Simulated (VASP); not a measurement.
# ZrSnSe4 (an interface model) in VASP: single point with PBE+D3(BJ)

Aim: the single point of ZrSnSe4 (an interface model) with PBE+D3(BJ).

Program: VASP 6.6.1. These are calculated values, not measurements. Logs are shortened: lines on timing, memory, paths and dates and some standing lists are left out, and cuts for length are marked.

## 1. The cell of the first run

The cell holds layers of an interface, 6 atoms: a = 3.824 Å, b = 3.824 Å, c = 24.540 Å, α = 90.00°, β = 90.00°, γ = 120.00°.

## 2. Single point, PBE+D3(BJ)

INCAR reads:

```
PREC     = Accurate       # precision mode
ENCUT    = 400            # plane-wave cutoff, eV
EDIFF    = 1E-6           # SCF threshold, eV
ISMEAR   = 0              # smearing method
SIGMA    = 0.04           # smearing width, eV
LREAL    = F              # projectors in reciprocal space
LASPH    = T              # aspherical terms in the spheres
NELM     = 120            # most SCF steps
ALGO     = Normal         # electronic algorithm
ISIF     = 2              # what is computed and relaxed
LWAVE    = F              # write WAVECAR
LCHARG   = T              # write CHGCAR
LDIPOL   = T            
IDIPOL   = 3            
DIPOL    = 0.5 0.5 0.500
GGA      = PE             # functional
IVDW     = 12             # dispersion correction
LELF     = T              # ELF
LVHAR    = T            
LVACPOTAV= T            
NBANDS   = 34             # bands
GGA_COMPAT= F            
NELMDL   = -8
```

KPOINTS reads:

```
Automatic mesh
0
Gamma
  12 12 1
```

POSCAR reads:

```
ZrSnSe4
1.0
    3.8238524724      0.0000000000      0.0000000000
   -1.9119262362      3.3115533814      0.0000000000
    0.0000000000      0.0000000000     24.5400000000
Se Sn Zr
4 1 1
Direct
    0.3333333333      0.6666666667      0.3095608932
    0.6666666667      0.3333333333      0.4399435760
    0.0000000000      0.0000000000      0.5620499065
    0.3333333333      0.6666666667      0.6892587542
    0.0000000000      0.0000000000      0.3747007194
    0.6666666667      0.3333333333      0.6257086446
```

Potentials or basis: VASP PAW PBE potentials, release 64 (Se, Sn_d, Zr_sv).

Started as:

```sh
$ cat potpaw_PBE.64/Se/POTCAR potpaw_PBE.64/Sn_d/POTCAR potpaw_PBE.64/Zr_sv/POTCAR > POTCAR
$ mpirun -np 1 vasp_std > vasp.out
```

OUTCAR:

```text
PREC = Accurate
   ENCUT = 400
   EDIFF = 1E-6
   ISMEAR = 0
   LREAL = F
   LASPH = T
   NELM = 120
   ISIF = 2
   GGA = PE
   IVDW = 12
   NELMDL = -8
 IVDW          = 12

 ion  position               nearest neighbor table
   1  0.333  0.667  0.310-   5 2.73   5 2.73   5 2.73
   2  0.667  0.333  0.440-   5 2.73   5 2.73   5 2.73
   3  0.000  0.000  0.562-   6 2.70   6 2.70   6 2.70
   4  0.333  0.667  0.689-   6 2.70   6 2.70   6 2.70
   5  0.000  0.000  0.375-   1 2.73   1 2.73   1 2.73   2 2.73   2 2.73   2 2.73
   6  0.667  0.333  0.626-   4 2.70   4 2.70   4 2.70   3 2.70   3 2.70   3 2.70

  LATTYP: Found a hexagonal cell.
 ALAT       =     3.8238524724
 C/A-ratio  =     6.4176116043

  Lattice vectors:

 A1 = (   3.8238524724,   0.0000000000,   0.0000000000)
 A2 = (  -1.9119262362,   3.3115533814,   0.0000000000)
 A3 = (   0.0000000000,   0.0000000000,  24.5400000000)

Analysis of symmetry for initial positions (statically):
=====================================================================
 Subroutine PRICEL returns:
 Original cell was already a primitive cell.

 Routine SETGRP: Setting up the symmetry group for a
 hexagonal supercell.

 Subroutine GETGRP returns: Found  6 space group operations
 (whereof  6 operations were pure point group operations)
 out of a pool of 24 trial point group operations.

The static configuration has the point symmetry C_3v.

Analysis of symmetry for dynamics (positions and initial velocities):
=====================================================================
 Subroutine PRICEL returns:
 Original cell was already a primitive cell.

 Routine SETGRP: Setting up the symmetry group for a
 hexagonal supercell.

 Subroutine GETGRP returns: Found  6 space group operations
 (whereof  6 operations were pure point group operations)
 out of a pool of 24 trial point group operations.

The dynamic configuration has the point symmetry C_3v.

 Subroutine INISYM returns: Found  6 space group operations
 (whereof  6 operations are pure point group operations),
 and found     1 'primitive' translations

----------------------------------------------------------------------------------------

                                     Primitive cell

  volume of cell :     310.7474

  direct lattice vectors                    reciprocal lattice vectors
     3.823852472  0.000000000  0.000000000     0.261516365  0.150986544  0.000000000
    -1.911926236  3.311553381  0.000000000     0.000000000  0.301973088  0.000000000
     0.000000000  0.000000000 24.540000000     0.000000000  0.000000000  0.040749796

  length of vectors
     3.823852472  3.823852472 24.540000000     0.301973088  0.301973088  0.040749796

  position of ions in fractional coordinates (direct lattice)
     0.333333333  0.666666667  0.309560893
     0.666666667  0.333333333  0.439943576
     0.000000000  0.000000000  0.562049907
     0.333333333  0.666666667  0.689258754
     0.000000000  0.000000000  0.374700719
     0.666666667  0.333333333  0.625708645

  ion indices of the primitive-cell ions
   primitive index   ion index
                 1           1
                 2           2
                 3           3
                 4           4
                 5           5
                 6           6

----------------------------------------------------------------------------------------

 KPOINTS: Automatic mesh

Automatic generation of k-mesh.
 Grid dimensions read from file:
 generate k-points for:   12   12    1

 Generating k-lattice:

  Cartesian coordinates                     Fractional coordinates (reciprocal lattice)
     0.021793030  0.012582212  0.000000000     0.083333333  0.000000000  0.000000000
     0.000000000  0.025164424  0.000000000     0.000000000  0.083333333  0.000000000
     0.000000000  0.000000000  0.040749796     0.000000000  0.000000000  1.000000000

  Length of vectors
     0.025164424  0.025164424  0.040749796

  Shift w.r.t. Gamma in fractional coordinates (k-lattice)
     0.000000000  0.000000000  0.000000000

 Subroutine IBZKPT returns following result:
 ===========================================

 Found     19 irreducible k-points:

 Following reciprocal coordinates:
            Coordinates               Weight
  0.000000  0.000000  0.000000      1.000000
  0.083333  0.000000  0.000000      6.000000
  0.166667  0.000000  0.000000      6.000000
  0.250000  0.000000  0.000000      6.000000
  0.333333  0.000000  0.000000      6.000000
  0.416667  0.000000  0.000000      6.000000
[... 11 lines left out ...]
  0.333333  0.250000  0.000000     12.000000
  0.333333  0.333333  0.000000      2.000000
   k-points           NKPTS =     19   k-points in BZ     NKDIM =     19   number of bands    NBANDS=     34
   number of dos      NEDOS =    301   number of ions     NIONS =      6
   total plane-waves  NPLWV = 125440
   dimension x,y,z NGX =    28 NGY =   28 NGZ =  160
   dimension x,y,z NGXF=    56 NGYF=   56 NGZF=  320
   ions per type =               4   1   1
   NGX,Y,Z   is equivalent  to a cutoff of  12.17, 12.17, 10.84 a.u.
   NGXF,Y,Z  is equivalent  to a cutoff of  24.35, 24.35, 21.68 a.u.
 SYSTEM =  unknown system
   PREC   = accura    normal or accurate (medium, high low for compatibility)
   ISTART =      0    job   : 0-new  1-cont  2-samecut
   ICHARG =      2    charge: 1-file 2-atom 10-const
   ISPIN  =      1    spin polarized calculation?
   LNONCOLLINEAR =      F non collinear calculations
   LSORBIT =      F    spin-orbit coupling
   LASPH  =      T    aspherical Exc in radial PAW
   ENCUT  =  400.0 eV  29.40 Ry    5.42 a.u.   6.24  6.24 40.02*2*pi/ulx,y,z
   NELM   =    120;   NELMIN=  2; NELMDL= -8     # of ELM steps
   EDIFF  = 0.1E-05   stopping-criterion for ELM
   LREAL  =      F    real-space projection
   EDIFFG = 0.1E-04   stopping-criterion for IOM
   NSW    =      0    number of steps for IOM
   IBRION =     -1    ionic relax: 0-MD 1-quasi-New 2-CG
   NFREE  =      0    steps in history (QN), initial steepest desc. (CG)
   ISIF   =      2    stress and relaxation
   ISYM   =      2    0-nonsym 1-usesym 2-fastsym
   POTIM  = 0.5000    time-step for ionic-motion
   TEBEG  =    0.0;   TEEND  =   0.0 temperature during run
   PSTRESS=    0.0 pullay stress
   NELECT =      50.0000    total number of electrons
   NUPDOWN=      -1.0000    fix difference up-down
   EMIN   =  10.00;   EMAX   =-10.00  energy-range for DOS
   EFERMI =   0.00;   METHOD = LEGACY
   ISMEAR =     0;   SIGMA  =   0.04  broadening in eV -4-tet -1-fermi 0-gaus
   EFERMI_NEDOS =   21; number of points for ismear=-14 and -15
   IALGO  =     38    algorithm
   IMIX   =      4    mixing-type and parameters
     AMIX     =   0.40;   BMIX     =  1.00
     AMIX_MAG =   1.60;   BMIX_MAG =  1.00
  volume/ion in A,a.u.               =      51.79       349.50
  Fermi-wavevector in a.u.,A,eV,Ry     =   0.890422  1.682653 10.787387  0.792851
  Thomas-Fermi vector in A             =   2.012110
   LORBIT       =      0    0 simple, 1 ext, 2 COOP (PROOUT), +10 PAW based schemes
   GGA     = PE    functional components
   LHFCALC =     F    Hartree Fock is set to
   AEXX    =    0.0000 exact exchange contribution
   IVDW    =    12    specifies the selected vdW correction
   LEPSILON=     F    determine dielectric tensor
   LRPA    =     F    only Hartree local field effects (RPA)
 non-spin polarized calculation
 Gauss-broadening in eV      SIGMA  =   0.04
  energy-cutoff  :      400.00
  volume of cell :      310.75
 maximum number of plane-waves:      5669
 NGX is ok and might be reduce to    28
   NGX = 13   NGY = 13   NGZ = 81

 dipolmoment           0.000000      0.000000      0.001725 electrons x Angstroem

 number of electron      50.0000016 magnetization

 dipolmoment           0.000000      0.000000     -0.008278 electrons x Angstroem

 Free energy of the ion-electron system (eV)
  ---------------------------------------------------
  ext. energy  EPLUGINS =         0.00000000
  ---------------------------------------------------
  free energy    TOTEN  =       -31.39940813 eV

  energy without entropy =      -31.39940813  energy(sigma->0) =      -31.39940813

 E-fermi :  -0.5435     XC(G=0):  -5.1508

 val. band max:       -0.8059362730   @ k =   0.0000   0.0000   0.0000
 cond. band min:      -0.3473315965   @ k =   0.5000   0.0000   0.0000
 fundamental gap:      0.4586046765
 Fermi energy:        -0.5434739343

 k-point     1 :       0.0000    0.0000    0.0000
  band No.  band energies     occupation
      1     -50.2222      2.00000
      2     -28.2575      2.00000
      3     -28.1539      2.00000
      4     -28.1539      2.00000
      5     -22.1288      2.00000
      6     -22.1288      2.00000
[... 26 lines left out ...]
     33       3.7489      0.00000
     34       3.7950      0.00000

 k-point     2 :       0.0833    0.0000    0.0000
  band No.  band energies     occupation
      1     -50.2215      2.00000
      2     -28.2549      2.00000
      3     -28.1652      2.00000
      4     -28.1563      2.00000
      5     -22.1313      2.00000
      6     -22.1261      2.00000
[... 26 lines left out ...]
     33       3.6887      0.00000
     34       3.8069      0.00000

 k-point     3 :       0.1667    0.0000    0.0000
  band No.  band energies     occupation
      1     -50.2195      2.00000
      2     -28.2478      2.00000
      3     -28.1960      2.00000
      4     -28.1629      2.00000
      5     -22.1389      2.00000
      6     -22.1193      2.00000
[... 26 lines left out ...]
     33       4.0189      0.00000
     34       4.1832      0.00000
[... 519 lines left out ...]
 k-point    18 :       0.3333    0.2500    0.0000
  band No.  band energies     occupation
      1     -50.2104      2.00000
      2     -28.2894      2.00000
      3     -28.2405      2.00000
      4     -28.2145      2.00000
      5     -22.1536      2.00000
      6     -22.1278      2.00000
[... 26 lines left out ...]
     33       4.4761      0.00000
     34       5.3789      0.00000

 k-point    19 :       0.3333    0.3333    0.0000
  band No.  band energies     occupation
      1     -50.2101      2.00000
      2     -28.2683      2.00000
      3     -28.2682      2.00000
      4     -28.2134      2.00000
      5     -22.1411      2.00000
      6     -22.1411      2.00000
[... 26 lines left out ...]
     33       4.4269      0.00000
     34       5.6515      0.00000

------------------------ aborting loop because EDIFF is reached ----------------------------------------

 Edisp (eV)   -1.86657

 E8    (eV) :    -0.8550

  FORCE on cell =-STRESS in cart. coord.  units (eV):
  Direction    XX          YY          ZZ          XY          YZ          ZX
  --------------------------------------------------------------------------------------
  -------------------------------------------------------------------------------------
  Total      -1.11702    -1.11702     0.02760     0.00000    -0.00000     0.00000
  in kB      -5.75924    -5.75924     0.14232     0.00000    -0.00000     0.00000
  external pressure =       -3.79 kB  Pullay stress =        0.00 kB

 VOLUME and BASIS-vectors are now :
 -----------------------------------------------------------------------------
  energy-cutoff  :      400.00
  volume of cell :      310.75
      direct lattice vectors                 reciprocal lattice vectors
     3.823852472  0.000000000  0.000000000     0.261516365  0.150986544  0.000000000
    -1.911926236  3.311553381  0.000000000     0.000000000  0.301973088  0.000000000
     0.000000000  0.000000000 24.540000000     0.000000000  0.000000000  0.040749796

 POSITION                                       TOTAL-FORCE (eV/Angst)
 -----------------------------------------------------------------------------------
     -0.00000      2.20770      7.59662        -0.000000      0.000000     -0.016858
      1.91193      1.10385     10.79622         0.000000     -0.000000      0.016308
      0.00000      0.00000     13.79270        -0.000000     -0.000000     -0.017525
     -0.00000      2.20770     16.91441        -0.000000     -0.000000      0.017027
      0.00000      0.00000      9.19516         0.000000     -0.000000     -0.000001
      1.91193      1.10385     15.35489         0.000000      0.000000      0.001048
 -----------------------------------------------------------------------------------
    total drift:                               -0.000000      0.000000      0.000956

  FREE ENERGIE OF THE ION-ELECTRON SYSTEM (eV)
  ---------------------------------------------------
  free  energy   TOTEN  =       -33.2659777899 eV

  energy  without entropy=      -33.2659777899  energy(sigma->0) =      -33.26597779

 vacuum level on the upper side and lower side of the slab         4.888         5.006
```

It took 3.7 min on 1 thread of Intel Xeon Platinum 8375C at 2.90GHz (Ice Lake), shared host; peak memory 0.42 GiB.

Results:

| Quantity | Value |
| --- | --- |
| Free energy | -33.2660 eV |
| Largest force | 0.018 eV/Å |
| Band gap on the k mesh | 0.46 eV (least direct gap 0.97 eV) |
| Dispersion energy per atom | -0.311 eV |

Forces on the atoms (eV/Å):
```
Se   0.000  0.000 -0.017
Se   0.000  0.000  0.016
Se   0.000  0.000 -0.018
Se   0.000  0.000  0.017
Sn   0.000  0.000  0.000
Zr   0.000  0.000  0.001
```

Caveat: spin-orbit coupling is left out, which moves the levels of the heavy elements.
